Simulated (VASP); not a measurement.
Wanted: the native input for a VASP 6.6.1 run.

```
Task                   : single point
Functional             : PBE
Potentials or basis    : VASP PAW PBE potentials, release 64 (Cs_sv, Te, P)
Cutoff                 : 500 eV
k mesh                 : 3 × 3 × 3
Occupations            : gaussian, width 0.2 eV
Spin                   : no spin polarisation
Dipole correction      : no
Further INCAR settings : ALGO = Normal; EDIFF = 1e-06; NBANDS = 33
```

The structure of Cs3TeP3 lies in POSCAR:

```
Cs3TeP3
1.0
    7.1145842649      0.0000000000      0.0000000000
    0.0000000000      7.1145842649      0.0000000000
    0.0000000000      0.0000000000      7.1145842649
Cs Te P
3 1 3
Direct
    0.5000000000      0.0000000000      0.0000000000
    0.0000000000      0.5000000000      0.0000000000
    0.0000000000      0.0000000000      0.5000000000
    0.0000000000      0.0000000000      0.0000000000
    0.0000000000      0.5000000000      0.5000000000
    0.5000000000      0.0000000000      0.5000000000
    0.5000000000      0.5000000000      0.0000000000
```

The cell was generated, and may not be a known phase.

These files were run (other wordings do the same):

INCAR

```
ALGO     = Normal         # electronic algorithm
EDIFF    = 1E-6           # SCF threshold, eV
ENCUT    = 500            # plane-wave cutoff, eV
GGA      = PE             # functional
GGA_COMPAT= F            
ISIF     = 2              # what is computed and relaxed
ISMEAR   = 0              # smearing method
LASPH    = T              # aspherical terms in the spheres
LCHARG   = F              # write CHGCAR
LREAL    = F              # projectors in reciprocal space
LWAVE    = F              # write WAVECAR
NBANDS   = 33             # bands
NELM     = 120            # most SCF steps
PREC     = Accurate       # precision mode
SIGMA    = 0.2            # smearing width, eV
```

KPOINTS

```
k-points
0
Gamma
  3 3 3
```

Potentials or basis: VASP PAW PBE potentials, release 64 (Cs_sv, Te, P).

Launch:

```bash
$ cat potpaw_PBE.64/Cs_sv/POTCAR potpaw_PBE.64/Te/POTCAR potpaw_PBE.64/P/POTCAR > POTCAR
$ mpirun -np 1 vasp_std > vasp.out
```

Results of the run:

```yaml
Pressure: 0.4 GPa
Band_gap_on_the_k_mesh: zero (bands 24 and 25 overlap by 0.47 eV)
```

Caveat: spin-orbit coupling is left out, which moves the levels of the heavy elements.

It took 100 s on 1 thread of Intel Xeon 8481C, on a shared host, peak memory 0.42 GiB.
